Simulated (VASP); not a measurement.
Wanted: the native input for a VASP 6.6.1 run.

```yaml
Task: single point
Functional: PBE
Potentials_or_basis: VASP PAW PBE potentials, release 64 (C)
Cutoff: 520 eV
k_mesh: 8 × 8 × 8
Occupations: gaussian, width 0.02 eV
Spin: no spin polarisation
Dipole_correction: no
k_mesh_for_the_DOS: 12 × 12 × 12
Occupations_for_the_DOS: tetrahedron
Further_INCAR_settings: ALGO = Normal; EDIFF = 1e-06; NBANDS = 18
```

C:

```
C
1.0
     3.42210    0.00000    0.00000
     0.00000    3.42210    0.00000
     0.00000    0.00000    3.23171
C
5
Cartesian
  0.0000 0.9634 2.0269
  0.9634 0.0000 1.2048
  2.4587 0.0000 1.2048
  0.0000 2.4587 2.0269
  0.0000 0.0000 0.0000
```

One way to write it, as run:

POSCAR

```
C
1.0
    3.4221012171      0.0000000000      0.0000000000
    0.0000000000      3.4221012171      0.0000000000
    0.0000000000      0.0000000000      3.2317068698
C
5
Direct
    0.0000000000      0.2815094786      0.6271862693
    0.2815094786      0.0000000000      0.3728137307
    0.7184905214      0.0000000000      0.3728137307
    0.0000000000      0.7184905214      0.6271862693
    0.0000000000      0.0000000000      0.0000000000
```

INCAR.step1

```
SYSTEM = C
PREC = Accurate ; ENCUT = 520
EDIFF = 1E-6 ; ISMEAR = 0
SIGMA = 0.02 ; LREAL = .False.
LASPH = .True. ; NELM = 120
ALGO = Normal ; ISIF = 2
LWAVE = .False. ; LCHARG = .True.
GGA = PE ; NBANDS = 18
GGA_COMPAT = .False. ; NEDOS = 2001
LORBIT = 11
```

KPOINTS.step1

```
Automatic mesh
0
Gamma
  8 8 8
  0 0 0
```

INCAR.step2

```
SYSTEM = C
PREC = Accurate ; ENCUT = 520
EDIFF = 1E-6 ; ISMEAR = -5
SIGMA = 0.02 ; LREAL = .False.
LASPH = .True. ; NELM = 120
ALGO = Normal ; ISIF = 2
LWAVE = .False. ; LCHARG = .False.
GGA = PE ; LORBIT = 11
NBANDS = 18 ; NEDOS = 1001
ICHARG = 11 ; GGA_COMPAT = .False.
```

KPOINTS.step2

```
Automatic mesh
0
Gamma
  12 12 12
  0 0 0
```

Potentials or basis: VASP PAW PBE potentials, release 64 (C).

Command:

```console
$ cat potpaw_PBE.64/C/POTCAR > POTCAR
$ cp INCAR.step1 INCAR
$ cp KPOINTS.step1 KPOINTS
$ mpirun -np 1 vasp_std > vasp.out
$ cp INCAR.step2 INCAR
$ cp KPOINTS.step2 KPOINTS
$ mpirun -np 1 vasp_std > vasp.out
```

It gave:

```yaml
Valence_electrons_inside_the_program's_atomic_spheres: C 2.53, 2.54 (each value once)
```

It took 35 s on 1 thread of Intel Xeon 8481C, with other jobs on the host, peak memory 0.2 GiB.
